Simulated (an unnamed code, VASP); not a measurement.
Given: the input of a run of the unnamed code on H.

The input input.yaml:

```yaml
crystal:
  lattice:
    - [3.1559298, 0.0, 0.0]
    - [-0.4706259817, 3.1206416148, 0.0]
    - [-1.3426519094, -1.5603208076, 2.3921909895]
  atoms:
    - { symbol: H, position: [0.040807, 0.116332, 0.997172] }
    - { symbol: H, position: [0.89139, 0.929517, 0.962259] }
hamiltonian:
  xc: pbesol
  pseudopotentials: { kind: paw }
kpoints:
  mp_grid: { grid: [10, 10, 11] }
scf:
  occupations: { method: gaussian, width: 0.1 }
output:
  forces: true
  stress: true
  eigenvalues: true
relax:
  f_tol: 0.01
  max_steps: 40
  cell: { stress_tol: 0.05 }
```

Potentials or basis: unnamed-code PAW.

Launch:

```sh
$ dft run input.yaml --threads 1 --pin off --max-ram 3584MiB --backend cpu --events-out ev --progress --plain --runs-dir out
```

Translate it to VASP 6.6.1. Potentials there: VASP PAW PBE potentials, release 64 (H).

As run (the cutoff follows the program's own potentials):

Contents of INCAR:

```
PREC = Accurate ; ENCUT = 600
EDIFF = 1E-7 ; ISMEAR = 0
SIGMA = 0.1 ; LREAL = F
LASPH = T ; NELM = 80
ALGO = Normal ; ISIF = 3
LWAVE = F ; LCHARG = F
GGA = PS ; IBRION = 2
NSW = 60 ; EDIFFG = -0.01
```

The input KPOINTS:

```
Automatic mesh
0
Gamma
  10 10 11
```

The input POSCAR:

```
H
1.0
    3.1559298000      0.0000000000      0.0000000000
   -0.4706259817      3.1206416148      0.0000000000
   -1.3426519094     -1.5603208076      2.3921909895
H
2
Direct
    0.0408070000      0.1163320000      0.9971720000
    0.8913900000      0.9295170000      0.9622590000
```

Potentials or basis: VASP PAW PBE potentials, release 64 (H).

Run with:

```console
$ cat potpaw_PBE.64/H/POTCAR > POTCAR
$ mpirun -np 1 vasp_std > vasp.out
```

Both were run:

|  | VASP | unnamed code | unnamed code less VASP |
| --- | --- | --- | --- |
| gap on the k mesh at the Fermi level, each at its own relaxed structure (eV) | 8.25 | 8.91 | +0.659 |
| relaxed volume (Å³/atom) | 11.96 | 13.92 | +1.961 |
| relaxed cell length with the largest relative difference (Å) | 3.172 | 3.349 | +0.1769 |

VASP's potentials were made for PBE, not for PBEsol. One of these differences is far larger than is usual between the two programs; its cause wasn't traced.

Noted on the unnamed code's run: the volume moved by over 15 %; odd divisions of the mesh miss points on the zone boundary, where band edges often lie, so the gap on the mesh can be too wide; the plane-wave basis is chosen anew once the cell has moved, so the energies of steps on either side of that aren't comparable.

Cost of the runs:

- unnamed code: 58 s of wall time on 1 thread of an Intel Xeon at 2.3 GHz, started by `dft run input.yaml --threads 1 --pin off --max-ram 3584MiB --backend cpu --events-out ev --progress --plain --runs-dir out`.

Each run was timed once on a shared host, so it is rough. The unnamed code's time covers its whole relaxation, of 14 steps. The unnamed code was a development build. These times show the scale of the cost.
